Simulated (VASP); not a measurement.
# TaN2 (Fd-3m) in VASP: single point with r2SCAN

Aim: the single point of TaN2 with r2SCAN.

Program: VASP 6.6.1. These are calculated values, not measurements. Logs are shortened: lines on timing, memory, paths and dates and some standing lists are left out, and cuts for length are marked.

## (1) The cell of the first run

It takes space group Fd-3m (No. 227, cubic). The conventional cell has a = 6.472 Å, b = 6.472 Å, c = 6.472 Å, α = 90.00°, β = 90.00°, γ = 90.00°. N (site symmetry -3m) has 6 N at 2.29 Å and 6 Ta at 2.68 Å within 3.0 Å. Within 3.5 Å of Ta (site symmetry -43m) lie 12 N at 2.68 Å and 4 Ta at 2.80 Å.

## (2) Single point, r2SCAN

POSCAR

```
TaN2
1.0
    0.0000000000      3.2357640000      3.2357640000
    3.2357640000      0.0000000000      3.2357640000
    3.2357640000      3.2357640000      0.0000000000
N Ta
4 2
Direct
    0.6250000000      0.6250000000      0.6250000000
    0.1250000000      0.6250000000      0.6250000000
    0.6250000000      0.6250000000      0.1250000000
    0.6250000000      0.1250000000      0.6250000000
    0.0000000000      0.0000000000      0.0000000000
    0.2500000000      0.2500000000      0.2500000000
```

INCAR.step1

```
PREC     = Accurate       # precision mode
ENCUT    = 660            # plane-wave cutoff, eV
ISMEAR   = -1             # smearing method
SIGMA    = 0.1            # smearing width, eV
LREAL    = F              # projectors in reciprocal space
LASPH    = T              # aspherical terms in the spheres
NELM     = 120            # most SCF steps
NBANDS   = 30             # bands
GGA      = PE             # functional
ALGO     = Normal         # electronic algorithm
EDIFF    = 1E-5           # SCF threshold, eV
LWAVE    = T              # write WAVECAR
LCHARG   = F              # write CHGCAR
GGA_COMPAT= F
```

INCAR.step2

```
PREC     = Accurate       # precision mode
ENCUT    = 660            # plane-wave cutoff, eV
EDIFF    = 1E-6           # SCF threshold, eV
ISMEAR   = -1             # smearing method
SIGMA    = 0.1            # smearing width, eV
LREAL    = F              # projectors in reciprocal space
LASPH    = T              # aspherical terms in the spheres
NELM     = 120            # most SCF steps
ALGO     = Normal         # electronic algorithm
ISIF     = 2              # what is computed and relaxed
LWAVE    = F              # write WAVECAR
LCHARG   = T              # write CHGCAR
METAGGA  = R2SCAN         # meta-GGA
LMIXTAU  = T            
LELF     = T              # ELF
LVHAR    = T            
NBANDS   = 30             # bands
ISTART   = 1            
GGA_COMPAT= F
```

KPOINTS

```
Automatic mesh
0
Gamma
  9 9 9
```

Potentials or basis: VASP PAW PBE potentials, release 64 (N, Ta_pv).

Started as:

```sh
$ cat potpaw_PBE.64/N/POTCAR potpaw_PBE.64/Ta_pv/POTCAR > POTCAR
$ cp INCAR.step1 INCAR
$ mpirun -np 1 vasp_std > vasp.out
$ cp INCAR.step2 INCAR
$ mpirun -np 1 vasp_std > vasp.out
```

OUTCAR:

```text
PREC = Accurate
   ENCUT = 660
   EDIFF = 1E-6
   ISMEAR = -1
   LREAL = F
   LASPH = T
   NELM = 120
   ISIF = 2
   METAGGA = R2SCAN
   ISTART = 1

 ion  position               nearest neighbor table
   1  0.625  0.625  0.625-   6 2.68   6 2.68   6 2.68   5 2.68   5 2.68   5 2.68
   2  0.125  0.625  0.625-   6 2.68   6 2.68   5 2.68   6 2.68   5 2.68   5 2.68
   3  0.625  0.625  0.125-   6 2.68   6 2.68   5 2.68   6 2.68   5 2.68   5 2.68
   4  0.625  0.125  0.625-   6 2.68   6 2.68   5 2.68   6 2.68   5 2.68   5 2.68
   5  0.000  0.000  0.000-   1 2.68   3 2.68   4 2.68   1 2.68   2 2.68   3 2.68   1 2.68   2 2.68
                             4 2.68   2 2.68   3 2.68   4 2.68   6 2.80   6 2.80   6 2.80   6 2.80
   6  0.250  0.250  0.250-   2 2.68   3 2.68   4 2.68   1 2.68   2 2.68   4 2.68   1 2.68   2 2.68
                             3 2.68   1 2.68   3 2.68   4 2.68   5 2.80   5 2.80   5 2.80   5 2.80

  LATTYP: Found a face centered cubic cell.
 ALAT       =     6.4715280000

  Lattice vectors:

 A1 = (   0.0000000000,   3.2357640000,   3.2357640000)
 A2 = (   3.2357640000,   0.0000000000,   3.2357640000)
 A3 = (   3.2357640000,   3.2357640000,   0.0000000000)

Analysis of symmetry for initial positions (statically):
=====================================================================
 Subroutine PRICEL returns:
 Original cell was already a primitive cell.

 Routine SETGRP: Setting up the symmetry group for a
 face centered cubic supercell.

 Subroutine GETGRP returns: Found 48 space group operations
 (whereof 24 operations were pure point group operations)
 out of a pool of 48 trial point group operations.

The static configuration has the point symmetry T_d .
 The point group associated with its full space group is O_h .

Analysis of symmetry for dynamics (positions and initial velocities):
=====================================================================
 Subroutine PRICEL returns:
 Original cell was already a primitive cell.

 Routine SETGRP: Setting up the symmetry group for a
 face centered cubic supercell.

 Subroutine GETGRP returns: Found 48 space group operations
 (whereof 24 operations were pure point group operations)
 out of a pool of 48 trial point group operations.

The dynamic configuration has the point symmetry T_d .
 The point group associated with its full space group is O_h .

 Subroutine INISYM returns: Found 48 space group operations
 (whereof 24 operations are pure point group operations),
 and found     1 'primitive' translations

----------------------------------------------------------------------------------------

                                     Primitive cell

  volume of cell :      67.7580

  direct lattice vectors                    reciprocal lattice vectors
     0.000000000  3.235764000  3.235764000    -0.154523012  0.154523012  0.154523012
     3.235764000  0.000000000  3.235764000     0.154523012 -0.154523012  0.154523012
     3.235764000  3.235764000  0.000000000     0.154523012  0.154523012 -0.154523012

  length of vectors
     4.576061333  4.576061333  4.576061333     0.267641708  0.267641708  0.267641708

  position of ions in fractional coordinates (direct lattice)
     0.625000000  0.625000000  0.625000000
     0.125000000  0.625000000  0.625000000
     0.625000000  0.625000000  0.125000000
     0.625000000  0.125000000  0.625000000
     0.000000000  0.000000000  0.000000000
     0.250000000  0.250000000  0.250000000

  ion indices of the primitive-cell ions
   primitive index   ion index
                 1           1
                 2           2
                 3           3
                 4           4
                 5           5
                 6           6

----------------------------------------------------------------------------------------

 KPOINTS: Automatic mesh

Automatic generation of k-mesh.
 Grid dimensions read from file:
 generate k-points for:    9    9    9

 Generating k-lattice:

  Cartesian coordinates                     Fractional coordinates (reciprocal lattice)
    -0.017169224  0.017169224  0.017169224     0.111111111  0.000000000  0.000000000
     0.017169224 -0.017169224  0.017169224     0.000000000  0.111111111  0.000000000
     0.017169224  0.017169224 -0.017169224     0.000000000  0.000000000  0.111111111

  Length of vectors
     0.029737968  0.029737968  0.029737968

  Shift w.r.t. Gamma in fractional coordinates (k-lattice)
     0.000000000  0.000000000  0.000000000

 Subroutine IBZKPT returns following result:
 ===========================================

 Found     35 irreducible k-points:

 Following reciprocal coordinates:
            Coordinates               Weight
  0.000000  0.000000  0.000000      1.000000
  0.111111  0.000000  0.000000      8.000000
  0.222222  0.000000  0.000000      8.000000
  0.333333  0.000000  0.000000      8.000000
  0.444444  0.000000  0.000000      8.000000
  0.111111  0.111111  0.000000      6.000000
[... 16 lines left out ...]
 -0.333333  0.333333  0.000000     12.000000
  0.444444  0.444444  0.000000      6.000000
 [... further k-points ...]
   k-points           NKPTS =     35   k-points in BZ     NKDIM =     35   number of bands    NBANDS=     30
   number of dos      NEDOS =    301   number of ions     NIONS =      6
   total plane-waves  NPLWV =  64000
   dimension x,y,z NGX =    40 NGY =   40 NGZ =   40
   dimension x,y,z NGXF=    80 NGYF=   80 NGZF=   80
   ions per type =               4   2
   NGX,Y,Z   is equivalent  to a cutoff of  14.53, 14.53, 14.53 a.u.
   NGXF,Y,Z  is equivalent  to a cutoff of  29.06, 29.06, 29.06 a.u.
 SYSTEM =  unknown system
   PREC   = accura    normal or accurate (medium, high low for compatibility)
   ISTART =      1    job   : 0-new  1-cont  2-samecut
   ICHARG =      0    charge: 1-file 2-atom 10-const
   ISPIN  =      1    spin polarized calculation?
   LNONCOLLINEAR =      F non collinear calculations
   LSORBIT =      F    spin-orbit coupling
   LASPH  =      T    aspherical Exc in radial PAW
   ENCUT  =  660.0 eV  48.51 Ry    6.96 a.u.   9.59  9.59  9.59*2*pi/ulx,y,z
   NELM   =    120;   NELMIN=  2; NELMDL=  0     # of ELM steps
   EDIFF  = 0.1E-05   stopping-criterion for ELM
   LREAL  =      F    real-space projection
   EDIFFG = 0.1E-04   stopping-criterion for IOM
   NSW    =      0    number of steps for IOM
   IBRION =     -1    ionic relax: 0-MD 1-quasi-New 2-CG
   NFREE  =      0    steps in history (QN), initial steepest desc. (CG)
   ISIF   =      2    stress and relaxation
   ISYM   =      2    0-nonsym 1-usesym 2-fastsym
   POTIM  = 0.5000    time-step for ionic-motion
   TEBEG  =    0.0;   TEEND  =   0.0 temperature during run
   PSTRESS=    0.0 pullay stress
   NELECT =      42.0000    total number of electrons
   NUPDOWN=      -1.0000    fix difference up-down
   EMIN   =  10.00;   EMAX   =-10.00  energy-range for DOS
   EFERMI =   0.00;   METHOD = LEGACY
   ISMEAR =    -1;   SIGMA  =   0.10  broadening in eV -4-tet -1-fermi 0-gaus
   EFERMI_NEDOS =   21; number of points for ismear=-14 and -15
   IALGO  =     38    algorithm
   IMIX   =      4    mixing-type and parameters
     AMIX     =   0.40;   BMIX     =  1.00
     AMIX_MAG =   1.60;   BMIX_MAG =  1.00
  volume/ion in A,a.u.               =      11.29        76.21
  Fermi-wavevector in a.u.,A,eV,Ry     =   1.395847  2.637768 26.509432  1.948388
  Thomas-Fermi vector in A             =   2.519259
   LORBIT       =      0    0 simple, 1 ext, 2 COOP (PROOUT), +10 PAW based schemes
   METAGGA = R2SCAN    functional components
   LHFCALC =     F    Hartree Fock is set to
   AEXX    =    0.0000 exact exchange contribution
   IVDW    =     0    specifies the selected vdW correction
   LEPSILON=     F    determine dielectric tensor
   LRPA    =     F    only Hartree local field effects (RPA)
 non-spin polarized calculation
  energy-cutoff  :      660.00
  volume of cell :       67.76
 maximum number of plane-waves:      2652
   NGX = 19   NGY = 19   NGZ = 19

 number of electron      42.0000005 magnetization

 Free energy of the ion-electron system (eV)
  ---------------------------------------------------
  ext. energy  EPLUGINS =         0.00000000
  ---------------------------------------------------
  free energy    TOTEN  =      -120.57650844 eV

  energy without entropy =     -120.44166036  energy(sigma->0) =     -120.50908440

 E-fermi :   5.9535     XC(G=0): -13.2745

 val. band max:        5.9504888055   @ k =  -0.4444   0.2222   0.0000
 cond. band min:       5.9726228266   @ k =  -0.3333   0.2222   0.0000
 fundamental gap:      0.0221340211
 Fermi energy:         5.9535154513

 k-point     1 :       0.0000    0.0000    0.0000
  band No.  band energies     occupation
      1     -30.7606      2.00000
      2     -30.7606      2.00000
      3     -30.7606      2.00000
      4     -30.2522      2.00000
      5     -30.2522      2.00000
      6     -30.2522      2.00000
[... 22 lines left out ...]
     29       9.7451      0.00000
     30       9.7451      0.00000

 k-point     2 :       0.1111    0.0000    0.0000
  band No.  band energies     occupation
      1     -30.7675      2.00000
      2     -30.7675      2.00000
      3     -30.7595      2.00000
      4     -30.2557      2.00000
      5     -30.2451      2.00000
      6     -30.2451      2.00000
[... 22 lines left out ...]
     29       9.7984      0.00000
     30       9.7984      0.00000

 k-point     3 :       0.2222    0.0000    0.0000
  band No.  band energies     occupation
      1     -30.7843      2.00000
      2     -30.7843      2.00000
      3     -30.7574      2.00000
      4     -30.2639      2.00000
      5     -30.2281      2.00000
      6     -30.2281      2.00000
[... 682 lines left out ...]
     29       8.6454      0.00000
     30       9.5284      0.00000

 k-point    24 :       0.4444    0.4444    0.0000
  band No.  band energies     occupation
      1     -30.8677      2.00000
      2     -30.8677      2.00000
      3     -30.5617      2.00000
      4     -30.4750      2.00000
      5     -30.1448      2.00000
      6     -30.1448      2.00000
[... 22 lines left out ...]
     29       9.5312      0.00000
     30       9.5985      0.00000

 [... further k-points ...]

------------------------ aborting loop because EDIFF is reached ----------------------------------------

  FORCE on cell =-STRESS in cart. coord.  units (eV):
  Direction    XX          YY          ZZ          XY          YZ          ZX
  --------------------------------------------------------------------------------------
  -------------------------------------------------------------------------------------
  Total      -10.2548301    -10.2548301    -10.2548301      0.0000000      0.0000000      0.0000000
  in kB     -242.4814612   -242.4814612   -242.4814612      0.0000000      0.0000000      0.0000000
  external PRESSURE =    -242.4814612 kB  Pullay stress =       0.0000000 kB

 VOLUME and BASIS-vectors are now :
 -----------------------------------------------------------------------------
  energy-cutoff  :      660.00
  volume of cell :       67.76
      direct lattice vectors                 reciprocal lattice vectors
     0.000000000  3.235764000  3.235764000    -0.154523012  0.154523012  0.154523012
     3.235764000  0.000000000  3.235764000     0.154523012 -0.154523012  0.154523012
     3.235764000  3.235764000  0.000000000     0.154523012  0.154523012 -0.154523012

 POSITION                                       TOTAL-FORCE (eV/Angst)
 -----------------------------------------------------------------------------------
      4.04471      4.04471      4.04471         0.000000     -0.000000     -0.000000
      4.04471      2.42682      2.42682         0.000000     -0.000000     -0.000000
      2.42682      2.42682      4.04471         0.000000     -0.000000     -0.000000
      2.42682      4.04471      2.42682         0.000000     -0.000000     -0.000000
      0.00000      0.00000      0.00000         0.000000      0.000000     -0.000000
      1.61788      1.61788      1.61788        -0.000000     -0.000000      0.000000
 -----------------------------------------------------------------------------------
    total drift:                               -0.000000     -0.000000      0.000000

  FREE ENERGIE OF THE ION-ELECTRON SYSTEM (eV)
  ---------------------------------------------------
  free  energy   TOTEN  =      -120.5765084352 eV

  energy  without entropy=     -120.4416603631  energy(sigma->0) =     -120.50908440
```

Run time: 7.2 min. Hardware: 1 thread of Intel Xeon (Emerald Rapids), shared host; peak memory 0.31 GiB.

What came out:

```
Free energy            : -120.5765 eV
Pressure               : -24.2 GPa
Band gap on the k mesh : zero (bands 21 and 22 overlap by 1.96 eV)
```

Caveat: the cell stands under tension; the PAW data sets were made with another functional, which shifts forces and pressure a little; spin-orbit coupling is left out, which moves the levels of the heavy elements.

The gap in the log of VASP goes by the Fermi energy; the results here count the filled bands.